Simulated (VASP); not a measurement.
# Ga2GeO4 (P-42m) in VASP: settings compared, part 2 of 2

VASP 6.6.1.

### Step 4. Single point, r2SCAN+rVV10

This run uses another cell than the first one, of 14.06 Å³/atom.

Contents of POSCAR:

```
Ga2GeO4
1.0
    4.3422469432      0.0000000000      0.0000000000
    0.0000000000      4.3422469432      0.0000000000
    0.0000000000      0.0000000000      5.2194122659
Ga Ge O
2 1 4
Direct
    0.0000000000      0.5000000000      0.5000000000
    0.5000000000      0.0000000000      0.5000000000
    0.0000000000      0.0000000000      0.0000000000
    0.2458454947      0.2458454947      0.2998494925
    0.7541545053      0.7541545053      0.2998494925
    0.2458454947      0.7541545053      0.7001505075
    0.7541545053      0.2458454947      0.7001505075
```

Contents of INCAR.step1:

```
PREC = Accurate
ENCUT = 660
ISMEAR = -1
SIGMA = 0.03
LREAL = False
LASPH = True
NELM = 120
NBANDS = 41
GGA = PE
ALGO = Normal
EDIFF = 1E-5
LWAVE = True
LCHARG = False
GGA_COMPAT = False
```

Contents of INCAR.step2:

```
PREC = Accurate
ENCUT = 660
EDIFF = 1E-6
ISMEAR = -1
SIGMA = 0.03
LREAL = False
LASPH = True
NELM = 120
ALGO = Normal
ISIF = 2
LWAVE = False
LCHARG = True
METAGGA = R2SCAN
LMIXTAU = True
LUSE_VDW = True
IVDW_NL = 2
BPARAM = 11.95
CPARAM = 0.0093
LELF = True
LVHAR = True
NBANDS = 41
ISTART = 1
GGA_COMPAT = False
```

Contents of KPOINTS:

```
Automatic mesh
0
Gamma
  6 6 6
```

Potentials or basis: VASP PAW PBE potentials, release 64 (Ga_d, Ge_d, O).

Command:

```sh
> cat potpaw_PBE.64/Ga_d/POTCAR potpaw_PBE.64/Ge_d/POTCAR potpaw_PBE.64/O/POTCAR > POTCAR
> cp INCAR.step1 INCAR
> mpirun -np 1 vasp_std > vasp.out
> cp INCAR.step2 INCAR
> mpirun -np 1 vasp_std > vasp.out
```

OUTCAR:

```text
PREC = Accurate
   ENCUT = 660
   EDIFF = 1E-6
   ISMEAR = -1
   LREAL = False
   LASPH = True
   NELM = 120
   ISIF = 2
   METAGGA = R2SCAN
   IVDW_NL = 2
   BPARAM = 11.95
   ISTART = 1

 ion  position               nearest neighbor table
   1  0.000  0.500  0.500-   4 1.86   5 1.86   6 1.86   7 1.86
   2  0.500  0.000  0.500-   4 1.86   5 1.86   6 1.86   7 1.86
   3  0.000  0.000  0.000-   4 2.17   5 2.17   6 2.17   7 2.17
   4  0.246  0.246  0.300-   1 1.86   2 1.86   3 2.17
   5  0.754  0.754  0.300-   1 1.86   2 1.86   3 2.17
   6  0.246  0.754  0.700-   1 1.86   2 1.86   3 2.17
   7  0.754  0.246  0.700-   1 1.86   2 1.86   3 2.17

  LATTYP: Found a simple tetragonal cell.
 ALAT       =     4.3422469432
 C/A-ratio  =     1.2020072405

  Lattice vectors:

 A1 = (   4.3422469432,   0.0000000000,   0.0000000000)
 A2 = (   0.0000000000,   4.3422469432,   0.0000000000)
 A3 = (   0.0000000000,   0.0000000000,   5.2194122659)

Analysis of symmetry for initial positions (statically):
[... 188 lines left out ...]
 fundamental gap:      1.6836580905
 Fermi energy:         4.0854367941

 k-point     1 :       0.0000    0.0000    0.0000
  band No.  band energies     occupation
      1     -22.0444      2.00000
      2     -22.0364      2.00000
      3     -22.0362      2.00000
      4     -22.0362      2.00000
      5     -22.0002      2.00000
      6     -17.5897      2.00000
[... 1045 lines left out ...]
     40      11.9454      0.00000
     41      12.8555      0.00000

 [... further k-points ...]

------------------------ aborting loop because EDIFF is reached ----------------------------------------

  FORCE on cell =-STRESS in cart. coord.  units (eV):
  Direction    XX          YY          ZZ          XY          YZ          ZX
  --------------------------------------------------------------------------------------
  -------------------------------------------------------------------------------------
  Total        0.5719153      0.5719153      0.3715345      0.0000000      0.0000000      0.0000000
  in kB        9.3108994      9.3108994      6.0486590      0.0000000      0.0000000      0.0000000
  external PRESSURE =       8.2234859 kB  Pullay stress =       0.0000000 kB

 VOLUME and BASIS-vectors are now :
 -----------------------------------------------------------------------------
  energy-cutoff  :      660.00
  volume of cell :       98.41
      direct lattice vectors                 reciprocal lattice vectors
     4.342246943  0.000000000  0.000000000     0.230295516  0.000000000  0.000000000
     0.000000000  4.342246943  0.000000000     0.000000000  0.230295516  0.000000000
     0.000000000  0.000000000  5.219412266     0.000000000  0.000000000  0.191592453

 POSITION                                       TOTAL-FORCE (eV/Angst)
 -----------------------------------------------------------------------------------
      0.00000      2.17112      2.60971         0.000000     -0.000000      0.000000
      2.17112      0.00000      2.60971         0.000000     -0.000000      0.000000
      0.00000      0.00000      0.00000         0.000000     -0.000000      0.000000
      1.06752      1.06752      1.56504        -0.008658     -0.008658     -0.144198
      3.27473      3.27473      1.56504         0.008658      0.008658     -0.144198
      1.06752      3.27473      3.65437        -0.008658      0.008658      0.144198
      3.27473      1.06752      3.65437         0.008658     -0.008658      0.144198
 -----------------------------------------------------------------------------------
    total drift:                               -0.000000     -0.000000      0.000000

  FREE ENERGIE OF THE ION-ELECTRON SYSTEM (eV)
  ---------------------------------------------------
  free  energy   TOTEN  =       -69.2889004224 eV

  energy  without entropy=      -69.2889004224  energy(sigma->0) =      -69.28890042
```

It took 13 min on 1 thread of Oxide Virtual Turin-like, shared host; peak memory 0.58 GiB.

Results:

- Free energy: -69.2889 eV
- Pressure: 0.8 GPa
- Largest force: 0.145 eV/Å
- Band gap on the k mesh: 1.68 eV

Forces in eV/Å, atoms in the order of the input:
```
Ga   0.000  0.000  0.000
Ga   0.000  0.000  0.000
Ge   0.000  0.000  0.000
O   -0.009 -0.009 -0.144
O    0.009  0.009 -0.144
O   -0.009  0.009  0.144
O    0.009 -0.009  0.144
```

Stress tensor (GPa, compression positive):
```
0.93 0.00 0.00
0.00 0.93 0.00
0.00 0.00 0.60
```

Caveat: the PAW data sets were made with another functional, which shifts forces and pressure a little. A k mesh can miss the band edges.

### Step 5. Overview

```tsv
level	cell	k mesh	cutoff (eV)	gap on the mesh (eV)	pressure (GPa)	largest force (eV/Å)
PBEsol	a = 4.366, b = 4.366, c = 5.202 Å, 7 atoms, atomic positions A	6 × 6 × 6	600	1.27	0.0	0.01
r2SCAN+rVV10	a = 4.342, b = 4.342, c = 5.219 Å, 7 atoms, atomic positions B	6 × 6 × 4	660	1.68	0.8	0.14
r2SCAN+rVV10	a = 4.342, b = 4.342, c = 5.219 Å, 7 atoms, atomic positions B	6 × 6 × 6	660	1.68	0.8	0.14
```

Alike in all rows: task single point; potentials or basis VASP PAW PBE potentials, release 64 (Ga_d, Ge_d, O); no spin polarisation; smearing fermi-dirac 0.03 eV.

Caveats: the PAW data sets were made with another functional, which shifts forces and pressure a little.

Absolute energies hang on the potentials; compare differences alone.
